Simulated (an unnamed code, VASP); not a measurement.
SnO3 in VASP and in the unnamed code

Contents of INCAR:

```
SYSTEM = SnO3
PREC     = Accurate       ! precision mode
ENCUT    = 520            ! plane-wave cutoff, eV
EDIFF    = 1E-6           ! SCF threshold, eV
ISMEAR   = 0              ! smearing method
SIGMA    = 0.1            ! smearing width, eV
LREAL    = .FALSE.        ! projectors in reciprocal space
LASPH    = .TRUE.         ! aspherical terms in the spheres
NELM     = 100            ! most SCF steps
ALGO     = Normal         ! electronic algorithm
ISIF     = 2              ! what is computed and relaxed
LWAVE    = .FALSE.        ! write WAVECAR
LCHARG   = .FALSE.        ! write CHGCAR
GGA      = PE             ! functional
NBANDS   = 42             ! bands
```

Contents of KPOINTS:

```
Automatic mesh
0
G
  4 4 2
  0 0 0
```

The input POSCAR:

```
SnO3
1.0
    3.4401125161      0.0010705505     -0.0054596604
    0.1951043583      4.0879901670      0.1352264876
    0.1332510228      1.4680419225      8.0808917768
Sn O
2 6
Direct
    0.2517763036      0.3101930953      0.3586822134
    0.7482236964      0.6898069047      0.6413177866
    0.8386270990      0.5484067100      0.1969798568
    0.6672068037      0.2109926536      0.1960736572
    0.7495655306      0.2344434949      0.5362274007
    0.1613729010      0.4515932900      0.8030201432
    0.3327931963      0.7890073464      0.8039263428
    0.2504344694      0.7655565051      0.4637725993
```

Input for the unnamed code:

```yaml
crystal:
  lattice:
    - [3.4401125161, 0.0010705505, -0.0054596604]
    - [0.1951043583, 4.087990167, 0.1352264876]
    - [0.1332510228, 1.4680419225, 8.0808917768]
  atoms:
    - { symbol: Sn, position: [0.2517763036, 0.3101930953, 0.3586822134] }
    - { symbol: Sn, position: [0.7482236964, 0.6898069047, 0.6413177866] }
    - { symbol: O, position: [0.838627099, 0.54840671, 0.1969798568] }
    - { symbol: O, position: [0.6672068037, 0.2109926536, 0.1960736572] }
    - { symbol: O, position: [0.7495655306, 0.2344434949, 0.5362274007] }
    - { symbol: O, position: [0.161372901, 0.45159329, 0.8030201432] }
    - { symbol: O, position: [0.3327931963, 0.7890073464, 0.8039263428] }
    - { symbol: O, position: [0.2504344694, 0.7655565051, 0.4637725993] }
basis:
  ecutwfc: 420
kpoints:
  mp_grid: { grid: [4, 4, 2] }
hamiltonian:
  xc: pbe
scf:
  occupations: { method: gaussian, width: 0.1 }
  lower_state_search: "off"
output:
  forces: true
  stress: true
  eigenvalues: true
```

Alike in both runs: task single point; functional PBE; k mesh 4 × 4 × 2; occupations gaussian, width 0.1 eV; no spin polarisation.

|  | VASP | unnamed code |
| --- | --- | --- |
| version | VASP 6.6.1 | unnamed code |
| potentials or method | VASP PAW PBE potentials, release 64 (Sn_d, O) | scalar-relativistic, plane waves, PAW |
| plane-wave cutoff (eV) | 520 | 420 |
| valence electrons in the cell | 64 | 64 |

|  | VASP | unnamed code | unnamed code less VASP |
| --- | --- | --- | --- |
| gap on the k mesh at the Fermi level (eV) | 0.60 | 0.64 | +0.036 |
| least direct gap on the mesh (eV) | 0.60 | 0.64 | +0.036 |
| pressure (GPa) | 0.6 | 0.0 | -0.58 |
| traceless stress, the component that is largest in VASP (GPa) | -0.23 | 0.00 | +0.234 |
| rms of the force components (eV/Å) | 0.076 | 0.004 | -0.0714 |

Atom by atom the forces differ by 0.072 eV/Å (rms over components). With one functional, cell and mesh, what is left measures potentials, basis and numerics.

The k mesh is coarse, so the values compare programs but aren't converged.

Time and hardware:

|  | VASP | unnamed code |
| --- | --- | --- |
| wall time | not given | 3 s |
| run on | 1 core | 1 thread |
| processor | Intel Xeon 6975P-C (Granite Rapids) | Intel Xeon 6975P-C (Granite Rapids) |
| launch command | `mpirun -np 1 vasp_std > vasp.out` | `dft run input.yaml --threads 1 --pin off --max-ram 2560MiB --backend cpu --events-out ev --progress --plain --runs-dir out` |

Each time is that of a single run on a shared host, so it is rough. A run may also have computed things that aren't shown. The unnamed code was a development build. These times show the scale of the cost.
